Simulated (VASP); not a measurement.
A run of VASP 6.6.1 is set up as follows.

Contents of INCAR:

```
  ALGO = Normal
  EDIFF = 1E-6
  ENCUT = 600
  GGA = PE
  GGA_COMPAT = F
  ISIF = 2
  ISMEAR = 0
  LASPH = T
  LCHARG = F
  LREAL = F
  LWAVE = F
  NBANDS = 15
  NELM = 120
  PREC = Accurate
  SIGMA = 0.01
```

Contents of KPOINTS:

```
k-points
0
Gamma
  6 6 6
```

File POSCAR:

```
BaO
1.0
    0.0000000000      2.7500000000      2.7500000000
    2.7500000000      0.0000000000      2.7500000000
    2.7500000000      2.7500000000      0.0000000000
Ba O
1 1
Direct
    0.0000000000      0.0000000000      0.0000000000
    0.5000000000      0.5000000000      0.5000000000
```

Potentials or basis: VASP PAW PBE potentials, release 64 (Ba_sv, O).

Run with:

```sh
$ cat potpaw_PBE.64/Ba_sv/POTCAR potpaw_PBE.64/O/POTCAR > POTCAR
$ mpirun -np 1 vasp_std > vasp.out
```

Problem. What does it give for the pressure?

Solution. 4.8 GPa.

Problem. What does it give for the band gap on the k mesh?

Solution. 1.90 eV.

Caveat: the cell stands under pressure; spin-orbit coupling is left out, which moves the levels of the heavy elements. A k mesh can miss the band edges.

Timing: the PBE single point behind this (2 atoms in its input) took 13 s on one MPI rank of AMD EPYC 7R43 (Zen 3). The host was shared, so the time is rough.
